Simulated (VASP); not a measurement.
# Ti in VASP: single point with PBE

Aim: the single point of Ti with PBE.

All numbers are computed with VASP 6.6.1; they aren't measurements. Logs are shortened: lines on timing, memory, paths and dates and some standing lists are left out, and cuts for length are marked.

### 1 The cell of the first run

The cell holds a slab with vacuum, 3 atoms: a = 2.909 Å, b = 2.909 Å, c = 28.857 Å, α = 90.00°, β = 90.00°, γ = 120.00°.

### 2 Single point, PBE

INCAR reads:

```
SYSTEM = Ti
  PREC = Accurate
  ENCUT = 400
  EDIFF = 1E-6
  ISMEAR = 1
  SIGMA = 0.1
  LREAL = .False.
  LASPH = .True.
  NELM = 120
  ALGO = Normal
  ISIF = 2
  LWAVE = .False.
  LCHARG = .False.
  LDIPOL = .True.
  IDIPOL = 3
  DIPOL = 0.5 0.5 0.322
  GGA = PE
  NBANDS = 25
  GGA_COMPAT = .False.
  NELMDL = -8
```

KPOINTS reads:

```
regular mesh
0
Gamma
  15 15 1
  0 0 0
```

POSCAR reads:

```
Ti
1.0
    2.9094746870      0.0000000000      0.0000000000
   -1.4547373435      2.5196789906      0.0000000000
    0.0000000000      0.0000000000     28.8574011383
Ti
3
Direct
    0.6666666667      0.3333333333      0.2425720863
    0.3333333333      0.6666666667      0.3185691598
    0.6666666667      0.3333333333      0.4035469391
```

Potentials or basis: VASP PAW PBE potentials, release 64 (Ti_sv).

Run with:

```console
$ cat potpaw_PBE.64/Ti_sv/POTCAR > POTCAR
$ mpirun -np 1 vasp_std > vasp.out
```

OUTCAR:

```text
SYSTEM = Ti
   PREC = Accurate
   ENCUT = 400
   EDIFF = 1E-6
   ISMEAR = 1
   LREAL = .False.
   LASPH = .True.
   NELM = 120
   ISIF = 2
   GGA = PE
   NELMDL = -8

 ion  position               nearest neighbor table
   1  0.667  0.333  0.243-   2 2.76   2 2.76   2 2.76
   2  0.333  0.667  0.319-   1 2.76   1 2.76   1 2.76
   3  0.667  0.333  0.404-

  LATTYP: Found a hexagonal cell.
 ALAT       =     2.9094746870
 C/A-ratio  =     9.9184231666

  Lattice vectors:

 A1 = (   2.9094746870,   0.0000000000,   0.0000000000)
 A2 = (  -1.4547373435,   2.5196789906,   0.0000000000)
 A3 = (   0.0000000000,   0.0000000000,  28.8574011383)

Analysis of symmetry for initial positions (statically):
=====================================================================
 Subroutine PRICEL returns:
 Original cell was already a primitive cell.

 Routine SETGRP: Setting up the symmetry group for a
 hexagonal supercell.

 Subroutine GETGRP returns: Found  6 space group operations
 (whereof  6 operations were pure point group operations)
 out of a pool of 24 trial point group operations.

The static configuration has the point symmetry C_3v.

Analysis of symmetry for dynamics (positions and initial velocities):
=====================================================================
 Subroutine PRICEL returns:
 Original cell was already a primitive cell.

 Routine SETGRP: Setting up the symmetry group for a
 hexagonal supercell.

 Subroutine GETGRP returns: Found  6 space group operations
 (whereof  6 operations were pure point group operations)
 out of a pool of 24 trial point group operations.

The dynamic configuration has the point symmetry C_3v.

 Subroutine INISYM returns: Found  6 space group operations
 (whereof  6 operations are pure point group operations),
 and found     1 'primitive' translations

----------------------------------------------------------------------------------------

                                     Primitive cell

  volume of cell :     211.5519

  direct lattice vectors                    reciprocal lattice vectors
     2.909474687  0.000000000  0.000000000     0.343704657  0.198437976  0.000000000
    -1.454737343  2.519678991  0.000000000     0.000000000  0.396875953  0.000000000
     0.000000000  0.000000000 28.857401138     0.000000000  0.000000000  0.034653155

  length of vectors
     2.909474687  2.909474687 28.857401138     0.396875953  0.396875953  0.034653155

  position of ions in fractional coordinates (direct lattice)
     0.666666667  0.333333333  0.242572086
     0.333333333  0.666666667  0.318569160
     0.666666667  0.333333333  0.403546939

  ion indices of the primitive-cell ions
   primitive index   ion index
                 1           1
                 2           2
                 3           3

----------------------------------------------------------------------------------------

 KPOINTS: regular mesh

Automatic generation of k-mesh.
 Grid dimensions read from file:
 generate k-points for:   15   15    1

 Generating k-lattice:

  Cartesian coordinates                     Fractional coordinates (reciprocal lattice)
     0.022913644  0.013229198  0.000000000     0.066666667  0.000000000  0.000000000
     0.000000000  0.026458397  0.000000000     0.000000000  0.066666667  0.000000000
     0.000000000  0.000000000  0.034653155     0.000000000  0.000000000  1.000000000

  Length of vectors
     0.026458397  0.026458397  0.034653155

  Shift w.r.t. Gamma in fractional coordinates (k-lattice)
     0.000000000  0.000000000  0.000000000

 Subroutine IBZKPT returns following result:
 ===========================================

 Found     27 irreducible k-points:

 Following reciprocal coordinates:
            Coordinates               Weight
  0.000000  0.000000  0.000000      1.000000
  0.066667  0.000000  0.000000      6.000000
  0.133333  0.000000  0.000000      6.000000
  0.200000 -0.000000  0.000000      6.000000
  0.266667  0.000000  0.000000      6.000000
  0.333333  0.000000  0.000000      6.000000
[... 16 lines left out ...]
  0.333333  0.200000  0.000000     12.000000
  0.400000  0.200000  0.000000      6.000000
 [... further k-points ...]
   k-points           NKPTS =     27   k-points in BZ     NKDIM =     27   number of bands    NBANDS=     25
   number of dos      NEDOS =    301   number of ions     NIONS =      3
   total plane-waves  NPLWV =  76800
   dimension x,y,z NGX =    20 NGY =   20 NGZ =  192
   dimension x,y,z NGXF=    40 NGYF=   40 NGZF=  384
   ions per type =               3
   NGX,Y,Z   is equivalent  to a cutoff of  11.43, 11.43, 11.06 a.u.
   NGXF,Y,Z  is equivalent  to a cutoff of  22.86, 22.86, 22.12 a.u.
 SYSTEM =  Ti
   PREC   = accura    normal or accurate (medium, high low for compatibility)
   ISTART =      0    job   : 0-new  1-cont  2-samecut
   ICHARG =      2    charge: 1-file 2-atom 10-const
   ISPIN  =      1    spin polarized calculation?
   LNONCOLLINEAR =      F non collinear calculations
   LSORBIT =      F    spin-orbit coupling
   LASPH  =      T    aspherical Exc in radial PAW
   ENCUT  =  400.0 eV  29.40 Ry    5.42 a.u.   4.74  4.74 47.06*2*pi/ulx,y,z
   NELM   =    120;   NELMIN=  2; NELMDL= -8     # of ELM steps
   EDIFF  = 0.1E-05   stopping-criterion for ELM
   LREAL  =      F    real-space projection
   EDIFFG = 0.1E-04   stopping-criterion for IOM
   NSW    =      0    number of steps for IOM
   IBRION =     -1    ionic relax: 0-MD 1-quasi-New 2-CG
   NFREE  =      0    steps in history (QN), initial steepest desc. (CG)
   ISIF   =      2    stress and relaxation
   ISYM   =      2    0-nonsym 1-usesym 2-fastsym
   POTIM  = 0.5000    time-step for ionic-motion
   TEBEG  =    0.0;   TEEND  =   0.0 temperature during run
   PSTRESS=    0.0 pullay stress
   NELECT =      36.0000    total number of electrons
   NUPDOWN=      -1.0000    fix difference up-down
   EMIN   =  10.00;   EMAX   =-10.00  energy-range for DOS
   EFERMI =   0.00;   METHOD = LEGACY
   ISMEAR =     1;   SIGMA  =   0.10  broadening in eV -4-tet -1-fermi 0-gaus
   EFERMI_NEDOS =   21; number of points for ismear=-14 and -15
   IALGO  =     38    algorithm
   IMIX   =      4    mixing-type and parameters
     AMIX     =   0.40;   BMIX     =  1.00
     AMIX_MAG =   1.60;   BMIX_MAG =  1.00
  volume/ion in A,a.u.               =      70.52       475.87
  Fermi-wavevector in a.u.,A,eV,Ry     =   0.907201  1.714361 11.197771  0.823013
  Thomas-Fermi vector in A             =   2.030980
   LORBIT       =      0    0 simple, 1 ext, 2 COOP (PROOUT), +10 PAW based schemes
   GGA     = PE    functional components
   LHFCALC =     F    Hartree Fock is set to
   AEXX    =    0.0000 exact exchange contribution
   IVDW    =     0    specifies the selected vdW correction
   LEPSILON=     F    determine dielectric tensor
   LRPA    =     F    only Hartree local field effects (RPA)
 non-spin polarized calculation
 Methfessel and Paxton  Order N= 1 SIGMA  =   0.10
  energy-cutoff  :      400.00
  volume of cell :      211.55
 maximum number of plane-waves:      3887
 NGX is ok and might be reduce to    20

 dipolmoment           0.000000      0.000000      0.005835 electrons x Angstroem

 number of electron      35.9999995 magnetization

 dipolmoment           0.000000      0.000000     -0.003801 electrons x Angstroem

 Free energy of the ion-electron system (eV)
  ---------------------------------------------------
  ext. energy  EPLUGINS =         0.00000000
  ---------------------------------------------------
  free energy    TOTEN  =       -21.57257785 eV

  energy without entropy =      -21.56892434  energy(sigma->0) =      -21.57136001

 E-fermi :  -1.1324     XC(G=0):  -3.5505

 val. band max:       -1.1357073848   @ k =   0.4000   0.0667   0.0000
 cond. band min:      -1.1313900799   @ k =   0.4000   0.0000   0.0000
 fundamental gap:      0.0043173049
 Fermi energy:        -1.1323907069

 k-point     1 :       0.0000    0.0000    0.0000
  band No.  band energies     occupation
      1     -58.0001      2.00000
      2     -57.9286      2.00000
      3     -57.6968      2.00000
      4     -34.4422      2.00000
      5     -34.3041      2.00000
      6     -33.9360      2.00000
[... 17 lines left out ...]
     24      -0.0101     -0.00000
     25      -0.0101     -0.00000

 k-point     2 :       0.0667    0.0000    0.0000
  band No.  band energies     occupation
      1     -57.9965      2.00000
      2     -57.9245      2.00000
      3     -57.6937      2.00000
      4     -34.4352      2.00000
      5     -34.3023      2.00000
      6     -33.9589      2.00000
[... 17 lines left out ...]
     24       0.0020     -0.00000
     25       0.0650     -0.00000

 k-point     3 :       0.1333    0.0000    0.0000
  band No.  band energies     occupation
      1     -57.9865      2.00000
      2     -57.9133      2.00000
      3     -57.6856      2.00000
      4     -34.4154      2.00000
      5     -34.2981      2.00000
      6     -34.0228      2.00000
[... 17 lines left out ...]
     24       0.0294     -0.00000
     25       0.2826     -0.00000

 k-point     4 :       0.2000   -0.0000    0.0000
  band No.  band energies     occupation
      1     -57.9718      2.00000
      2     -57.8967      2.00000
      3     -57.6735      2.00000
      4     -34.3865      2.00000
      5     -34.2949      2.00000
      6     -34.1142      2.00000
[... 17 lines left out ...]
     24       0.3697     -0.00000
     25       0.6286     -0.00000
[... 477 lines left out ...]
 k-point    22 :       0.2667    0.2000    0.0000
  band No.  band energies     occupation
      1     -57.9230      2.00000
      2     -57.8411      2.00000
      3     -57.6335      2.00000
      4     -34.3598      2.00000
      5     -34.3236      2.00000
      6     -34.3062      2.00000
[... 17 lines left out ...]
     24       0.9926      0.00000
     25       1.2672      0.00000

 k-point    23 :       0.3333    0.2000    0.0000
  band No.  band energies     occupation
      1     -57.9148      2.00000
      2     -57.8316      2.00000
      3     -57.6268      2.00000
      4     -34.3826      2.00000
      5     -34.3515      2.00000
      6     -34.3115      2.00000
[... 17 lines left out ...]
     24       1.2911      0.00000
     25       1.4871      0.00000

 k-point    24 :       0.4000    0.2000    0.0000
  band No.  band energies     occupation
      1     -57.9120      2.00000
      2     -57.8283      2.00000
      3     -57.6245      2.00000
      4     -34.3911      2.00000
      5     -34.3620      2.00000
      6     -34.3127      2.00000
[... 17 lines left out ...]
     24       1.4244      0.00000
     25       1.6038      0.00000

 [... further k-points ...]

------------------------ aborting loop because EDIFF is reached ----------------------------------------

 vacuum level on the upper side and lower side of the slab       (xc-potential included)        -0.051         0.041

  FORCE on cell =-STRESS in cart. coord.  units (eV):
  Direction    XX          YY          ZZ          XY          YZ          ZX
  --------------------------------------------------------------------------------------
  -------------------------------------------------------------------------------------
  Total       -1.3316745     -1.3316745     -1.3734938      0.0000000     -0.0000000      0.0000000
  in kB      -10.0853659    -10.0853659    -10.4020821      0.0000000     -0.0000000      0.0000000
  external PRESSURE =     -10.1909380 kB  Pullay stress =       0.0000000 kB

 VOLUME and BASIS-vectors are now :
 -----------------------------------------------------------------------------
  energy-cutoff  :      400.00
  volume of cell :      211.55
      direct lattice vectors                 reciprocal lattice vectors
     2.909474687  0.000000000  0.000000000     0.343704657  0.198437976  0.000000000
    -1.454737343  2.519678991  0.000000000     0.000000000  0.396875953  0.000000000
     0.000000000  0.000000000 28.857401138     0.000000000  0.000000000  0.034653155

 POSITION                                       TOTAL-FORCE (eV/Angst)
 -----------------------------------------------------------------------------------
      1.45474      0.83989      7.00000         0.000000     -0.000000     -0.043886
     -0.00000      1.67979      9.19308        -0.000000      0.000000      0.521037
      1.45474      0.83989     11.64532        -0.000000     -0.000000     -0.477150
 -----------------------------------------------------------------------------------
    total drift:                                0.000000     -0.000000      0.001183

  FREE ENERGIE OF THE ION-ELECTRON SYSTEM (eV)
  ---------------------------------------------------
  free  energy   TOTEN  =       -21.5725778458 eV

  energy  without entropy=      -21.5689243425  energy(sigma->0) =      -21.57136001

 vacuum level on the upper side and lower side of the slab         3.168         3.262
```

Wall time 3 min (1 thread of Intel Xeon 8481C, shared host); peak memory 0.29 GiB.

Results:

| Item | Value |
| --- | --- |
| Free energy | -21.5726 eV |
| Largest force | 0.521 eV/Å |
| Band gap on the k mesh | zero (bands 18 and 19 overlap by 0.68 eV) |

Forces in eV/Å, atoms in the order of the input:
```
Ti   0.000  0.000 -0.044
Ti   0.000  0.000  0.521
Ti   0.000  0.000 -0.477
```

Levels at points of the mesh, in eV from the Fermi level:
```csv
k point,band 16,band 17,band 18,band 19,band 20,band 21
"(0.00, 0.00, 0.00)",-0.18,-0.04,0.38,0.78,0.78,0.86
```
